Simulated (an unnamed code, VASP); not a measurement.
## Two plane-wave programs on WS2

```xyz
3
Lattice="3.1744 0.0000 0.0000 -1.5872 2.7491 0.0000 0.0000 0.0000 24.9400" Properties=species:S:1:pos:R:3 pbc="T T T"
S     1.5872    0.9164    7.6249
S     1.5872    0.9164   10.7382
W     0.0000    1.8327    9.1815
```

Alike in both runs: task single point; functional PBEsol; k mesh 12 × 12 × 1; occupations gaussian, width 0.04 eV; no spin polarisation.

```csv
,VASP,unnamed code
version,VASP 6.6.1,unnamed code
potentials or method,"VASP PAW PBE potentials, release 64 (S, W_sv), cutoff 400 eV","scalar-relativistic, plane waves, PAW"
valence electrons in the cell,26,26
```

|  | VASP | unnamed code | unnamed code less VASP |
| --- | --- | --- | --- |
| gap on the k mesh at the Fermi level (eV) | 1.81 | 1.81 | -0.003 |
| least direct gap on the mesh (eV) | 1.81 | 1.81 | -0.003 |
| rms of the force components (eV/Å) | 0.008 | 0.002 | -0.0068 |

VASP's potentials were made for PBE, not for PBEsol, and the unnamed code warns of the same on its side. The unnamed code's warnings: xc potential rough in thin density.

Spin-orbit coupling is off throughout.

How long it took:

|  | VASP | unnamed code |
| --- | --- | --- |
| wall time | not given | 3.4 s |
| run on | 1 core | 2 threads |
| processor | Intel Xeon 8259CL | Intel Xeon 6975P-C (Granite Rapids) |
| launch command | `mpirun -np 1 vasp_std > vasp.out` | `dft run input.yaml --threads 2 --pin off --max-ram 5120MiB --backend cpu --events-out ev --progress --plain --runs-dir out` |

Each time is that of a single run on a host shared with other jobs, which can slow it. A time includes anything else that the run computed. The unnamed code was a development build. These times show the scale of the cost.
